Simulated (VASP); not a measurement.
A run of VASP 6.6.1 is set up as follows.

Contents of POSCAR:

```
TiO
1.0
    0.0000000000      2.3051679817      2.3051679817
    2.3051679817      0.0000000000      2.3051679817
    2.3051679817      2.3051679817      0.0000000000
Ti O
1 1
Direct
    0.0000000000      0.0000000000      0.0000000000
    0.2500000000      0.2500000000      0.2500000000
```

Contents of INCAR.step1:

```
  PREC = Accurate
  ENCUT = 520
  ISMEAR = 0
  SIGMA = 0.1
  LREAL = F
  LASPH = T
  NELM = 150
  ISPIN = 2
  MAGMOM = 0.35 0.01
  NUPDOWN = 0.5
  LMAXMIX = 4
  NBANDS = 20
  GGA = PE
  ALGO = Normal
  EDIFF = 1E-4
  LWAVE = T
  LCHARG = F
```

INCAR.step2

```
  PREC = Accurate
  ENCUT = 520
  EDIFF = 1E-6
  ISMEAR = 0
  SIGMA = 0.1
  LREAL = F
  LASPH = T
  NELM = 150
  ALGO = Normal
  ISIF = 2
  LWAVE = F
  LCHARG = F
  ISPIN = 2
  MAGMOM = 0.35 0.01
  LORBIT = 11
  NUPDOWN = 0.5
  LMAXMIX = 4
  METAGGA = R2SCAN
  LMIXTAU = T
  NBANDS = 20
  ISTART = 1
```

Contents of KPOINTS:

```
regular mesh
0
Gamma
  16 16 16
```

Potentials or basis: VASP PAW PBE potentials, release 64 (Ti_sv, O).

Command:

```sh
$ cat potpaw_PBE.64/Ti_sv/POTCAR potpaw_PBE.64/O/POTCAR > POTCAR
$ cp INCAR.step1 INCAR
$ mpirun -np 1 vasp_std > vasp.out
$ cp INCAR.step2 INCAR
$ mpirun -np 1 vasp_std > vasp.out
```

(1) Predict the pressure.

Results:

(1) 1.5 GPa.

Caveat: the PAW data sets were made with another functional, which shifts forces and pressure a little; the total moment is fixed, so each spin has its own Fermi level and the state may be an excited one.

Run time: the r2SCAN single point behind this (2 atoms in its input) needed 2.1 min (wall time) on one MPI rank of Intel Xeon 6975P-C (Granite Rapids). The host was shared, so the time is rough.
